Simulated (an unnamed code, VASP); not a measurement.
## Two plane-wave programs on Mo

INCAR

```
SYSTEM = Mo
PREC     = Accurate       ! precision mode
ENCUT    = 520            ! plane-wave cutoff, eV
EDIFF    = 1E-7           ! SCF threshold, eV
ISMEAR   = -1             ! smearing method
SIGMA    = 0.1            ! smearing width, eV
LREAL    = .False.        ! projectors in reciprocal space
LASPH    = .True.         ! aspherical terms in the spheres
NELM     = 80             ! most SCF steps
ALGO     = Normal         ! electronic algorithm
ISIF     = 2              ! what is computed and relaxed
LWAVE    = .False.        ! write WAVECAR
LCHARG   = .True.         ! write CHGCAR
GGA      = RP             ! functional
LELF     = .True.         ! ELF
LVHAR    = .True.       
NBANDS   = 21             ! bands
```

KPOINTS

```
regular mesh
0
Gamma
  15 15 8
  0 0 0
```

POSCAR

```
Mo
1.0
   -1.8745508606      1.8743424042      1.2964864672
    1.8743424042     -1.8745508606      1.2964864672
    3.0859521528      3.0859521528     -1.2968682555
Mo
2
Direct
    0.9999613809      0.0000386191      1.0000000000
    0.7500386191      0.2499613809      0.5000000000
```

Input for the unnamed code:

```yaml
crystal:
  lattice:
    - [-1.8745508606, 1.8743424042, 1.2964864672]
    - [1.8743424042, -1.8745508606, 1.2964864672]
    - [3.0859521528, 3.0859521528, -1.2968682555]
  atoms:
    - { symbol: Mo, position: [0.9999613809, 3.86191e-05, 1.0] }
    - { symbol: Mo, position: [0.7500386191, 0.2499613809, 0.5] }
hamiltonian:
  xc: rpbe
  pseudopotentials:
    kind: paw
    paw:
      Mo: "pseudopotentials/Mo.paw"
basis:
  ecutwfc: 420
  fft_grid_basis: typed
kpoints:
  mp_grid: { grid: [15, 15, 8], shift: [0, 0, 0] }
magnetization:
  spin_polarized: false
scf:
  occupations: { method: fermi_dirac, width: 0.1 }
  lower_state_search: "off"
output:
  stress: true
  write_density: true
  write_potential: true
  elf: true
  volumetric_format: npy
```

Alike in both runs: task single point; functional RPBE; k mesh 15 × 15 × 8; occupations fermi-dirac, width 0.1 eV; no spin polarisation.

|  | VASP | unnamed code |
| --- | --- | --- |
| version | VASP 6.6.1 | unnamed code |
| potentials or method | VASP PAW PBE potentials, release 64 (Mo_sv) | plane waves (420 eV) with PAW, scalar-relativistic |
| plane-wave cutoff (eV) | 520 | 420 |
| valence electrons in the cell | 28 | 28 |

VASP gave:

| Quantity | Value |
| --- | --- |
| pressure (GPa) | 23.7 |
| traceless stress, the component that is largest in VASP (GPa) | 1.20 |

Which values does the unnamed code return?

Pressure (GPa): 23.0; traceless stress, the component that is largest in VASP (GPa): 1.13.

VASP's potentials were made for PBE, not for RPBE.
